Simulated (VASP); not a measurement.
# WSe (Pm-3m) in VASP: single point with r2SCAN

Aim: the single point of WSe with r2SCAN.

Program: VASP 6.6.1. These are calculated values, not measurements. Logs are shortened: lines on timing, memory, paths and dates and some standing lists are left out, and cuts for length are marked.

### 1 The cell of the first run

It takes space group Pm-3m (No. 221, cubic). The conventional cell has a = 3.511 Å, b = 3.511 Å, c = 3.511 Å, α = 90.00°, β = 90.00°, γ = 90.00°. W (site symmetry m-3m) has 8 Se at 3.04 Å and 6 W at 3.51 Å within 4.0 Å. Within 4.0 Å of Se (site symmetry m-3m) lie 8 W at 3.04 Å and 6 Se at 3.51 Å.

### 2 Single point, r2SCAN, collinear spin

Input file POSCAR:

```
WSe
1.0
    3.5107168453      0.0000000000      0.0000000000
    0.0000000000      3.5107168453      0.0000000000
    0.0000000000      0.0000000000      3.5107168453
W Se
1 1
Direct
    0.0000000000      0.0000000000      0.0000000000
    0.5000000000      0.5000000000      0.5000000000
```

Input file INCAR.step1:

```
SYSTEM = WSe
  PREC = Accurate
  ENCUT = 550
  ISMEAR = 0
  SIGMA = 0.1
  LREAL = .False.
  LASPH = .True.
  NELM = 200
  ISPIN = 2
  MAGMOM = 1.84 -0.19
  LMAXMIX = 4
  NBANDS = 21
  GGA = PE
  ALGO = Normal
  EDIFF = 1E-5
  LWAVE = .True.
  LCHARG = .False.
  GGA_COMPAT = .False.
```

Input file INCAR.step2:

```
SYSTEM = WSe
  PREC = Accurate
  ENCUT = 550
  EDIFF = 1E-6
  ISMEAR = 0
  SIGMA = 0.1
  LREAL = .False.
  LASPH = .True.
  NELM = 200
  ALGO = Normal
  ISIF = 2
  LWAVE = .False.
  LCHARG = .True.
  ISPIN = 2
  MAGMOM = 1.84 -0.19
  LORBIT = 11
  LMAXMIX = 4
  METAGGA = R2SCAN
  LMIXTAU = .True.
  LELF = .True.
  LVHAR = .True.
  NBANDS = 21
  ISTART = 1
  GGA_COMPAT = .False.
```

Input file KPOINTS:

```
Automatic mesh
0
Gamma
  6 6 6
  0 0 0
```

Potentials or basis: VASP PAW PBE potentials, release 64 (W_sv, Se).

Started as:

```sh
$ cat potpaw_PBE.64/W_sv/POTCAR potpaw_PBE.64/Se/POTCAR > POTCAR
$ cp INCAR.step1 INCAR
$ mpirun -np 1 vasp_std > vasp.out
$ cp INCAR.step2 INCAR
$ mpirun -np 1 vasp_std > vasp.out
```

OUTCAR:

```text
SYSTEM = WSe
   PREC = Accurate
   ENCUT = 550
   EDIFF = 1E-6
   ISMEAR = 0
   LREAL = .False.
   LASPH = .True.
   NELM = 200
   ISIF = 2
   ISPIN = 2
   LORBIT = 11
   METAGGA = R2SCAN
   ISTART = 1

 ion  position               nearest neighbor table
   1  0.000  0.000  0.000-   2 3.04   2 3.04   2 3.04   2 3.04   2 3.04   2 3.04   2 3.04   2 3.04

   2  0.500  0.500  0.500-   1 3.04   1 3.04   1 3.04   1 3.04   1 3.04   1 3.04   1 3.04   1 3.04

  LATTYP: Found a simple cubic cell.
 ALAT       =     3.5107168453

  Lattice vectors:

 A1 = (   3.5107168453,   0.0000000000,   0.0000000000)
 A2 = (   0.0000000000,   3.5107168453,   0.0000000000)
 A3 = (   0.0000000000,   0.0000000000,   3.5107168453)

Analysis of symmetry for initial positions (statically):
=====================================================================
 Subroutine PRICEL returns:
 Original cell was already a primitive cell.

 Routine SETGRP: Setting up the symmetry group for a
 simple cubic supercell.

 Subroutine GETGRP returns: Found 48 space group operations
 (whereof 48 operations were pure point group operations)
 out of a pool of 48 trial point group operations.

The static configuration has the point symmetry O_h .

Analysis of symmetry for dynamics (positions and initial velocities):
=====================================================================
 Subroutine PRICEL returns:
 Original cell was already a primitive cell.

 Routine SETGRP: Setting up the symmetry group for a
 simple cubic supercell.

 Subroutine GETGRP returns: Found 48 space group operations
 (whereof 48 operations were pure point group operations)
 out of a pool of 48 trial point group operations.

The dynamic configuration has the point symmetry O_h .

Analysis of structural, dynamic, and magnetic symmetry:
=====================================================================
 Subroutine PRICEL returns:
 Original cell was already a primitive cell.

 Routine SETGRP: Setting up the symmetry group for a
 simple cubic supercell.

 Subroutine GETGRP returns: Found 48 space group operations
 (whereof 48 operations were pure point group operations)
 out of a pool of 48 trial point group operations.

The overall configuration has the point symmetry O_h .

 Subroutine INISYM returns: Found 48 space group operations
 (whereof 48 operations are pure point group operations),
 and found     1 'primitive' translations

----------------------------------------------------------------------------------------

                                     Primitive cell

  volume of cell :      43.2701

  direct lattice vectors                    reciprocal lattice vectors
     3.510716845  0.000000000  0.000000000     0.284842112  0.000000000  0.000000000
     0.000000000  3.510716845  0.000000000     0.000000000  0.284842112  0.000000000
     0.000000000  0.000000000  3.510716845     0.000000000  0.000000000  0.284842112

  length of vectors
     3.510716845  3.510716845  3.510716845     0.284842112  0.284842112  0.284842112

  position of ions in fractional coordinates (direct lattice)
     0.000000000  0.000000000  0.000000000
     0.500000000  0.500000000  0.500000000

  ion indices of the primitive-cell ions
   primitive index   ion index
                 1           1
                 2           2

----------------------------------------------------------------------------------------

 KPOINTS: Automatic mesh

Automatic generation of k-mesh.
 Grid dimensions read from file:
 generate k-points for:    6    6    6

 Generating k-lattice:

  Cartesian coordinates                     Fractional coordinates (reciprocal lattice)
     0.047473685  0.000000000  0.000000000     0.166666667  0.000000000  0.000000000
     0.000000000  0.047473685  0.000000000     0.000000000  0.166666667  0.000000000
     0.000000000  0.000000000  0.047473685     0.000000000  0.000000000  0.166666667

  Length of vectors
     0.047473685  0.047473685  0.047473685

  Shift w.r.t. Gamma in fractional coordinates (k-lattice)
     0.000000000  0.000000000  0.000000000

 Subroutine IBZKPT returns following result:
 ===========================================

 Found     20 irreducible k-points:

 Following reciprocal coordinates:
            Coordinates               Weight
  0.000000  0.000000  0.000000      1.000000
  0.166667  0.000000  0.000000      6.000000
  0.333333  0.000000  0.000000      6.000000
  0.500000  0.000000  0.000000      3.000000
  0.166667  0.166667  0.000000     12.000000
  0.333333  0.166667  0.000000     24.000000
[... 12 lines left out ...]
  0.500000  0.500000  0.333333      6.000000
  0.500000  0.500000  0.500000      1.000000
   k-points           NKPTS =     20   k-points in BZ     NKDIM =     20   number of bands    NBANDS=     21
   number of dos      NEDOS =    301   number of ions     NIONS =      2
   total plane-waves  NPLWV =  21952
   dimension x,y,z NGX =    28 NGY =   28 NGZ =   28
   dimension x,y,z NGXF=    56 NGYF=   56 NGZF=   56
   ions per type =               1   1
   NGX,Y,Z   is equivalent  to a cutoff of  13.26, 13.26, 13.26 a.u.
   NGXF,Y,Z  is equivalent  to a cutoff of  26.52, 26.52, 26.52 a.u.
 SYSTEM =  WSe
   PREC   = accura    normal or accurate (medium, high low for compatibility)
   ISTART =      1    job   : 0-new  1-cont  2-samecut
   ICHARG =      0    charge: 1-file 2-atom 10-const
   ISPIN  =      2    spin polarized calculation?
   LNONCOLLINEAR =      F non collinear calculations
   LSORBIT =      F    spin-orbit coupling
   LASPH  =      T    aspherical Exc in radial PAW
   ENCUT  =  550.0 eV  40.42 Ry    6.36 a.u.   6.71  6.71  6.71*2*pi/ulx,y,z
   NELM   =    200;   NELMIN=  2; NELMDL=  0     # of ELM steps
   EDIFF  = 0.1E-05   stopping-criterion for ELM
   LREAL  =      F    real-space projection
   EDIFFG = 0.1E-04   stopping-criterion for IOM
   NSW    =      0    number of steps for IOM
   IBRION =     -1    ionic relax: 0-MD 1-quasi-New 2-CG
   NFREE  =      0    steps in history (QN), initial steepest desc. (CG)
   ISIF   =      2    stress and relaxation
   ISYM   =      2    0-nonsym 1-usesym 2-fastsym
   POTIM  = 0.5000    time-step for ionic-motion
   TEBEG  =    0.0;   TEEND  =   0.0 temperature during run
   PSTRESS=    0.0 pullay stress
   NELECT =      20.0000    total number of electrons
   NUPDOWN=      -1.0000    fix difference up-down
   EMIN   =  10.00;   EMAX   =-10.00  energy-range for DOS
   EFERMI =   0.00;   METHOD = LEGACY
   ISMEAR =     0;   SIGMA  =   0.10  broadening in eV -4-tet -1-fermi 0-gaus
   EFERMI_NEDOS =   21; number of points for ismear=-14 and -15
   IALGO  =     38    algorithm
   IMIX   =      4    mixing-type and parameters
     AMIX     =   0.40;   BMIX     =  1.00
     AMIX_MAG =   1.60;   BMIX_MAG =  1.00
  volume/ion in A,a.u.               =      21.64       146.00
  Fermi-wavevector in a.u.,A,eV,Ry     =   1.265773  2.391963 21.798986  1.602180
  Thomas-Fermi vector in A             =   2.399008
   LORBIT       =     11    0 simple, 1 ext, 2 COOP (PROOUT), +10 PAW based schemes
   METAGGA = R2SCAN    functional components
   LHFCALC =     F    Hartree Fock is set to
   AEXX    =    0.0000 exact exchange contribution
   IVDW    =     0    specifies the selected vdW correction
   LEPSILON=     F    determine dielectric tensor
   LRPA    =     F    only Hartree local field effects (RPA)
 spin polarized calculation
 Gauss-broadening in eV      SIGMA  =   0.10
  energy-cutoff  :      550.00
  volume of cell :       43.27
 maximum number of plane-waves:      1328
 NGX is ok and might be reduce to    28

 number of electron      19.9999993 magnetization       1.8888475

 Free energy of the ion-electron system (eV)
  ---------------------------------------------------
  ext. energy  EPLUGINS =         0.00000000
  ---------------------------------------------------
  free energy    TOTEN  =       -62.97240201 eV

  energy without entropy =      -62.97012027  energy(sigma->0) =      -62.97126114

 E-fermi :   6.6960     XC(G=0): -11.8183

 val. band max:        6.6830504224   @ k =   0.5000   0.3333   0.3333
 cond. band min:       6.8977071116   @ k =   0.5000   0.3333   0.3333
 fundamental gap:      0.2146566892
 Fermi energy:         6.6960414096

 spin component 1

 k-point     1 :       0.0000    0.0000    0.0000
  band No.  band energies     occupation
      1     -70.3783      1.00000
      2     -34.0178      1.00000
      3     -34.0178      1.00000
      4     -34.0178      1.00000
      5      -8.7302      1.00000
      6       3.8330      1.00000
[... 13 lines left out ...]
     20      21.8447      0.00000
     21      21.8447      0.00000
[... 433 lines left out ...]
 k-point    20 :       0.5000    0.5000    0.5000
  band No.  band energies     occupation
      1     -70.3723      1.00000
      2     -34.0743      1.00000
      3     -34.0743      1.00000
      4     -34.0743      1.00000
      5      -6.3780      1.00000
      6       0.4927      1.00000
[... 13 lines left out ...]
     20      25.7094      0.00000
     21      25.8492      0.00000
 Fermi energy:         6.6960414096

 spin component 2

 k-point     1 :       0.0000    0.0000    0.0000
  band No.  band energies     occupation
      1     -69.4679      1.00000
      2     -32.7209      1.00000
      3     -32.7208      1.00000
      4     -32.7208      1.00000
      5      -8.8862      1.00000
      6       4.4187      1.00000
[... 13 lines left out ...]
     20      22.6409      0.00000
     21      22.6409      0.00000
[... 433 lines left out ...]
 k-point    20 :       0.5000    0.5000    0.5000
  band No.  band energies     occupation
      1     -69.4619      1.00000
      2     -32.7801      1.00000
      3     -32.7800      1.00000
      4     -32.7800      1.00000
      5      -6.6815      1.00000
      6       0.9760      1.00000
[... 13 lines left out ...]
     20      26.0588      0.00000
     21      26.0588      0.00000

------------------------ aborting loop because EDIFF is reached ----------------------------------------

  FORCE on cell =-STRESS in cart. coord.  units (eV):
  Direction    XX          YY          ZZ          XY          YZ          ZX
  --------------------------------------------------------------------------------------
  -------------------------------------------------------------------------------------
  Total       -6.8751766     -6.8751766     -6.8751766      0.0000000      0.0000000     -0.0000000
  in kB     -254.5698860   -254.5698860   -254.5698860      0.0000000      0.0000000     -0.0000000
  external PRESSURE =    -254.5698860 kB  Pullay stress =       0.0000000 kB

 VOLUME and BASIS-vectors are now :
 -----------------------------------------------------------------------------
  energy-cutoff  :      550.00
  volume of cell :       43.27
      direct lattice vectors                 reciprocal lattice vectors
     3.510716845  0.000000000  0.000000000     0.284842112  0.000000000  0.000000000
     0.000000000  3.510716845  0.000000000     0.000000000  0.284842112  0.000000000
     0.000000000  0.000000000  3.510716845     0.000000000  0.000000000  0.284842112

 POSITION                                       TOTAL-FORCE (eV/Angst)
 -----------------------------------------------------------------------------------
      0.00000      0.00000      0.00000         0.000000      0.000000      0.000000
      1.75536      1.75536      1.75536         0.000000      0.000000      0.000000
 -----------------------------------------------------------------------------------
    total drift:                               -0.000000      0.000000     -0.000000

  FREE ENERGIE OF THE ION-ELECTRON SYSTEM (eV)
  ---------------------------------------------------
  free  energy   TOTEN  =       -62.9724020074 eV

  energy  without entropy=      -62.9701202709  energy(sigma->0) =      -62.97126114

 total charge

# of ion       s       p       d       tot
------------------------------------------
    1        2.251   6.079   3.219  11.549
    2        1.496   2.175   0.062   3.733
--------------------------------------------------
tot          3.746   8.254   3.282  15.282

 magnetization (x)

# of ion       s       p       d       tot
------------------------------------------
    1        0.060   0.029   1.547   1.636
    2        0.037  -0.216   0.022  -0.156
--------------------------------------------------
tot          0.097  -0.187   1.569   1.479
```

Run time: 2 min. Hardware: 1 thread of Intel Xeon 8481C, shared host; peak memory 0.21 GiB.

Results:

| Quantity | Value |
| --- | --- |
| Free energy | -62.9724 eV |
| Pressure | -25.5 GPa |
| Net moment | 1.89 μB per cell |
| Site moments | W +1.64; Se -0.16 μB |
| Valence electrons inside the program's atomic spheres | W 11.55; Se 3.73 |

Caveat: the cell stands under tension; the PAW data sets were made with another functional, which shifts forces and pressure a little; spin-orbit coupling is left out, which moves the levels of the heavy elements.
